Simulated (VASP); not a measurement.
# Cl (Im-3m) in VASP: relaxation of cell and atoms with PBE

Aim: the relaxation of cell and atoms of Cl with PBE.

Everything below comes from runs of VASP 6.6.1. Logs are shortened: lines on timing, memory, paths and dates and some standing lists are left out, and cuts for length are marked.

## Step 1: The cell of the first run

It takes space group Im-3m (No. 229, cubic). The conventional cell has a = 3.523 Å, b = 3.523 Å, c = 3.523 Å, α = 90.00°, β = 90.00°, γ = 90.00°. Within 4.0 Å of Cl (site symmetry m-3m) lie 14 Cl at 3.05 to 3.52 Å.

## Step 2: Relaxation of cell and atoms, PBE, target pressure -0.8 GPa, at which the enthalpy is minimised

Input file INCAR:

```
PREC = Accurate
ENCUT = 500
EDIFF = 1E-7
ISMEAR = -1
SIGMA = 0.05
LREAL = F
LASPH = T
NELM = 120
ALGO = Normal
ISIF = 3
LWAVE = F
LCHARG = F
GGA = PE
IBRION = 2
NSW = 60
EDIFFG = -0.005
PSTRESS = -8.0
GGA_COMPAT = F
NELMIN = 4
```

Input file KPOINTS:

```
regular mesh
0
Gamma
  15 15 15
```

Input file POSCAR:

```
Cl
1.0
   -1.7614963618      1.7614963618      1.7614963618
    1.7614963618     -1.7614963618      1.7614963618
    1.7614963618      1.7614963618     -1.7614963618
Cl
1
Direct
    0.0000000000      0.0000000000      0.0000000000
```

Potentials or basis: VASP PAW PBE potentials, release 64 (Cl).

Launch:

```sh
cat potpaw_PBE.64/Cl/POTCAR > POTCAR
mpirun -np 1 vasp_std > vasp.out
```

OUTCAR:

```text
PREC = Accurate
   ENCUT = 500
   EDIFF = 1E-7
   ISMEAR = -1
   LREAL = F
   LASPH = T
   NELM = 120
   ISIF = 3
   GGA = PE
   IBRION = 2
   NSW = 60
   EDIFFG = -0.005
   PSTRESS = -8.0
   NELMIN = 4

 ion  position               nearest neighbor table
   1  0.000  0.000  0.000-

  LATTYP: Found a body centered cubic cell.
 ALAT       =     3.5229927236

  Lattice vectors:

 A1 = (  -1.7614963618,   1.7614963618,   1.7614963618)
 A2 = (   1.7614963618,  -1.7614963618,   1.7614963618)
 A3 = (   1.7614963618,   1.7614963618,  -1.7614963618)

Analysis of symmetry for initial positions (statically):
=====================================================================
 Subroutine PRICEL returns:
 Original cell was already a primitive cell.

 Routine SETGRP: Setting up the symmetry group for a
 body centered cubic supercell.

 Subroutine GETGRP returns: Found 48 space group operations
 (whereof 48 operations were pure point group operations)
 out of a pool of 48 trial point group operations.

The static configuration has the point symmetry O_h .

Analysis of symmetry for dynamics (positions and initial velocities):
=====================================================================
 Subroutine PRICEL returns:
 Original cell was already a primitive cell.

 Routine SETGRP: Setting up the symmetry group for a
 body centered cubic supercell.

 Subroutine GETGRP returns: Found 48 space group operations
 (whereof 48 operations were pure point group operations)
 out of a pool of 48 trial point group operations.

The dynamic configuration has the point symmetry O_h .

 Subroutine INISYM returns: Found 48 space group operations
 (whereof 48 operations are pure point group operations),
 and found     1 'primitive' translations

----------------------------------------------------------------------------------------

                                     Primitive cell

  volume of cell :      21.8628

  direct lattice vectors                    reciprocal lattice vectors
    -1.761496362  1.761496362  1.761496362     0.000000000  0.283849579  0.283849579
     1.761496362 -1.761496362  1.761496362     0.283849579  0.000000000  0.283849579
     1.761496362  1.761496362 -1.761496362     0.283849579  0.283849579  0.000000000

  length of vectors
     3.051001196  3.051001196  3.051001196     0.401423924  0.401423924  0.401423924

  position of ions in fractional coordinates (direct lattice)
     0.000000000  0.000000000  0.000000000

  ion indices of the primitive-cell ions
   primitive index   ion index
                 1           1

----------------------------------------------------------------------------------------

 KPOINTS: regular mesh

Automatic generation of k-mesh.
 Grid dimensions read from file:
 generate k-points for:   15   15   15

 Generating k-lattice:

  Cartesian coordinates                     Fractional coordinates (reciprocal lattice)
     0.000000000  0.018923305  0.018923305     0.066666667  0.000000000  0.000000000
     0.018923305  0.000000000  0.018923305     0.000000000  0.066666667  0.000000000
     0.018923305  0.018923305  0.000000000     0.000000000  0.000000000  0.066666667

  Length of vectors
     0.026761595  0.026761595  0.026761595

  Shift w.r.t. Gamma in fractional coordinates (k-lattice)
     0.000000000  0.000000000  0.000000000

 Subroutine IBZKPT returns following result:
 ===========================================

 Found    120 irreducible k-points:

 Following reciprocal coordinates:
            Coordinates               Weight
  0.000000  0.000000  0.000000      1.000000
  0.066667  0.000000  0.000000     12.000000
  0.133333  0.000000  0.000000     12.000000
  0.200000  0.000000  0.000000     12.000000
  0.266667  0.000000  0.000000     12.000000
  0.333333  0.000000  0.000000     12.000000
[... 16 lines left out ...]
  0.333333  0.200000  0.000000     48.000000
  0.400000  0.200000 -0.000000     24.000000
 [... further k-points ...]
   k-points           NKPTS =    120   k-points in BZ     NKDIM =    120   number of bands    NBANDS=      7
   number of dos      NEDOS =    301   number of ions     NIONS =      1
   total plane-waves  NPLWV =  13824
   dimension x,y,z NGX =    24 NGY =   24 NGZ =   24
   dimension x,y,z NGXF=    48 NGYF=   48 NGZF=   48
   ions per type =               1
   NGX,Y,Z   is equivalent  to a cutoff of  13.08, 13.08, 13.08 a.u.
   NGXF,Y,Z  is equivalent  to a cutoff of  26.15, 26.15, 26.15 a.u.
 SYSTEM =  unknown system
   PREC   = accura    normal or accurate (medium, high low for compatibility)
   ISTART =      0    job   : 0-new  1-cont  2-samecut
   ICHARG =      2    charge: 1-file 2-atom 10-const
   ISPIN  =      1    spin polarized calculation?
   LNONCOLLINEAR =      F non collinear calculations
   LSORBIT =      F    spin-orbit coupling
   LASPH  =      T    aspherical Exc in radial PAW
   ENCUT  =  500.0 eV  36.75 Ry    6.06 a.u.   5.56  5.56  5.56*2*pi/ulx,y,z
   NELM   =    120;   NELMIN=  4; NELMDL= -5     # of ELM steps
   EDIFF  = 0.1E-06   stopping-criterion for ELM
   LREAL  =      F    real-space projection
   EDIFFG = -.5E-02   stopping-criterion for IOM
   NSW    =     60    number of steps for IOM
   IBRION =      2    ionic relax: 0-MD 1-quasi-New 2-CG
   NFREE  =      1    steps in history (QN), initial steepest desc. (CG)
   ISIF   =      3    stress and relaxation
   ISYM   =      2    0-nonsym 1-usesym 2-fastsym
   POTIM  = 0.5000    time-step for ionic-motion
   TEBEG  =    0.0;   TEEND  =   0.0 temperature during run
   PSTRESS=   -8.0 pullay stress
   NELECT =       7.0000    total number of electrons
   NUPDOWN=      -1.0000    fix difference up-down
   EMIN   =  10.00;   EMAX   =-10.00  energy-range for DOS
   EFERMI =   0.00;   METHOD = LEGACY
   ISMEAR =    -1;   SIGMA  =   0.05  broadening in eV -4-tet -1-fermi 0-gaus
   EFERMI_NEDOS =   21; number of points for ismear=-14 and -15
   IALGO  =     38    algorithm
   IMIX   =      4    mixing-type and parameters
     AMIX     =   0.40;   BMIX     =  1.00
     AMIX_MAG =   1.60;   BMIX_MAG =  1.00
  volume/ion in A,a.u.               =      21.86       147.54
  Fermi-wavevector in a.u.,A,eV,Ry     =   1.119968  2.116433 17.066185  1.254329
  Thomas-Fermi vector in A             =   2.256611
   LORBIT       =      0    0 simple, 1 ext, 2 COOP (PROOUT), +10 PAW based schemes
   GGA     = PE    functional components
   LHFCALC =     F    Hartree Fock is set to
   AEXX    =    0.0000 exact exchange contribution
   IVDW    =     0    specifies the selected vdW correction
   LEPSILON=     F    determine dielectric tensor
   LRPA    =     F    only Hartree local field effects (RPA)
 conjugate gradient relaxation of ions
 non-spin polarized calculation
  energy-cutoff  :      500.00
  volume of cell :       21.86
 maximum number of plane-waves:       570
   NGX = 11   NGY = 11   NGZ = 11

--------------------------------------- Ionic step        1  -------------------------------------------

 number of electron       6.9999998 magnetization

 Free energy of the ion-electron system (eV)
  ---------------------------------------------------
  ext. energy  EPLUGINS =         0.00000000
  ---------------------------------------------------
  free energy    TOTEN  =        -0.96671801 eV

  energy without entropy =       -0.94814616  energy(sigma->0) =       -0.95743208

------------------------ aborting loop because EDIFF is reached ----------------------------------------

  FORCE on cell =-STRESS in cart. coord.  units (eV):
  Direction    XX          YY          ZZ          XY          YZ          ZX
  --------------------------------------------------------------------------------------
  -------------------------------------------------------------------------------------
  Total       -0.1038975     -0.1038975     -0.1038975      0.0000000     -0.0000000     -0.0000000
  in kB       -7.6139550     -7.6139550     -7.6139550      0.0000000     -0.0000000     -0.0000000
  external PRESSURE =       0.3860450 kB  Pullay stress =      -8.0000000 kB

 VOLUME and BASIS-vectors are now :
 -----------------------------------------------------------------------------
  energy-cutoff  :      500.00
  volume of cell :       21.86
      direct lattice vectors                 reciprocal lattice vectors
    -1.761496362  1.761496362  1.761496362     0.000000000  0.283849579  0.283849579
     1.761496362 -1.761496362  1.761496362     0.283849579  0.000000000  0.283849579
     1.761496362  1.761496362 -1.761496362     0.283849579  0.283849579  0.000000000

 POSITION                                       TOTAL-FORCE (eV/Angst)
 -----------------------------------------------------------------------------------
      0.00000      0.00000      0.00000        -0.000000      0.000000     -0.000000
 -----------------------------------------------------------------------------------
    total drift:                                0.000000      0.000000     -0.000000

  FREE ENERGIE OF THE ION-ELECTRON SYSTEM (eV)
  ---------------------------------------------------
  free  energy   TOTEN  =        -0.9667180078 eV

  energy  without entropy=       -0.9481461603  energy(sigma->0) =       -0.95743208

  enthalpy is  TOTEN    =        -1.0758833166 eV   P V=       -0.1091653088

--------------------------------------- Ionic step        2  -------------------------------------------

 number of electron       6.9999998 magnetization

 Free energy of the ion-electron system (eV)
  ---------------------------------------------------
  ext. energy  EPLUGINS =         0.00000000
  ---------------------------------------------------
  free energy    TOTEN  =        -0.96663758 eV

  energy without entropy =       -0.94804359  energy(sigma->0) =       -0.95734059

 E-fermi :   1.4844     XC(G=0):  -9.4008

 val. band max:        1.4812384394   @ k =  -0.4000  -0.4000   0.0667
 cond. band min:       1.4858531335   @ k =  -0.3333  -0.4667   0.0667
 fundamental gap:      0.0046146941
 Fermi energy:         1.4844480978

 k-point     1 :       0.0000    0.0000    0.0000
  band No.  band energies     occupation
      1     -13.7368      2.00000
      2       2.1054      0.00001
      3       2.1054      0.00001
      4       2.1054      0.00001
      5      11.0680      0.00000
      6      15.6125      0.00000
      7      15.6125      0.00000

 k-point     2 :       0.0667    0.0000    0.0000
  band No.  band energies     occupation
      1     -13.6817      2.00000
      2       1.8337      0.00185
      3       2.0349      0.00003
      4       2.0968      0.00001
      5      11.3321      0.00000
      6      15.4060      0.00000
      7      15.5297      0.00000

 k-point     3 :       0.1333    0.0000    0.0000
  band No.  band energies     occupation
      1     -13.5210      2.00000
      2       1.1266      1.99844
      3       1.8434      0.00152
      4       2.0722      0.00002
      5      11.9328      0.00000
      6      14.8979      0.00000
      7      15.2177      0.00000
[... 191 lines left out ...]
 k-point    23 :       0.3333    0.2000    0.0000
  band No.  band energies     occupation
      1     -12.0790      2.00000
      2      -2.2078      2.00000
      3      -0.2195      2.00000
      4       1.4942      0.90296
      5      12.0509      0.00000
      6      13.5285      0.00000
      7      16.2133      0.00000

 k-point    24 :       0.4000    0.2000   -0.0000
  band No.  band energies     occupation
      1     -12.0063      2.00000
      2      -2.3161      2.00000
      3      -0.3327      2.00000
      4       1.4772      1.07211
      5      11.9625      0.00000
      6      13.5575      0.00000
      7      16.3564      0.00000

 [... further k-points ...]

------------------------ aborting loop because EDIFF is reached ----------------------------------------

  FORCE on cell =-STRESS in cart. coord.  units (eV):
  Direction    XX          YY          ZZ          XY          YZ          ZX
  --------------------------------------------------------------------------------------
  -------------------------------------------------------------------------------------
  Total       -0.1068584     -0.1068584     -0.1068584      0.0000000     -0.0000000     -0.0000000
  in kB       -7.8249729     -7.8249729     -7.8249729      0.0000000     -0.0000000     -0.0000000
  external PRESSURE =       0.1750271 kB  Pullay stress =      -8.0000000 kB

 VOLUME and BASIS-vectors are now :
 -----------------------------------------------------------------------------
  energy-cutoff  :      500.00
  volume of cell :       21.88
      direct lattice vectors                 reciprocal lattice vectors
    -1.761944019  1.761944019  1.761944019     0.000000000  0.283777461  0.283777461
     1.761944019 -1.761944019  1.761944019     0.283777461  0.000000000  0.283777461
     1.761944019  1.761944019 -1.761944019     0.283777461  0.283777461  0.000000000

 POSITION                                       TOTAL-FORCE (eV/Angst)
 -----------------------------------------------------------------------------------
      1.76194     -1.76194      1.76194         0.000000      0.000000      0.000000
 -----------------------------------------------------------------------------------
    total drift:                                0.000000     -0.000000      0.000000

  FREE ENERGIE OF THE ION-ELECTRON SYSTEM (eV)
  ---------------------------------------------------
  free  energy   TOTEN  =        -0.9666375826 eV

  energy  without entropy=       -0.9480435911  energy(sigma->0) =       -0.95734059

  enthalpy is  TOTEN    =        -1.0758861406 eV   P V=       -0.1092485580

 reached required accuracy - stopping structural energy minimisation
```

Run time: 17 s. Hardware: 1 thread of Intel Xeon (Emerald Rapids), shared host; peak memory 0.14 GiB.

What came out:

| Quantity | Value |
| --- | --- |
| Free energy | -0.9666 eV |
| Relaxed volume | 21.88 Å³/atom |
| Relaxed cell | a = 3.052 Å, b = 3.052 Å, c = 3.052 Å, α = 109.47°, β = 109.47°, γ = 109.47° |
| Space group after relaxing (to 0.1 Å) | Im-3m (No. 229) |
| Energy change on relaxing (the run minimises the enthalpy) | +0.1 meV/atom |
| Ionic steps | 2 |
| Pressure after relaxing | -0.8 GPa |
| Band gap on the k mesh | zero (an odd number of electrons rules out a gap without spin polarisation) |

Final structure:
```yaml
crystal:
  lattice:
    - [-1.76194, 1.76194, 1.76194]
    - [1.76194, -1.76194, 1.76194]
    - [1.76194, 1.76194, -1.76194]
  atoms:
    - { symbol: Cl, position: [0.00000, 0.00000, 0.00000] }
```

Caveat: the cell is relaxed towards a set pressure, so the run minimises the enthalpy, not the energy; an odd number of electrons without spin polarisation forces a metal; a magnetic or distorted state may lie lower.
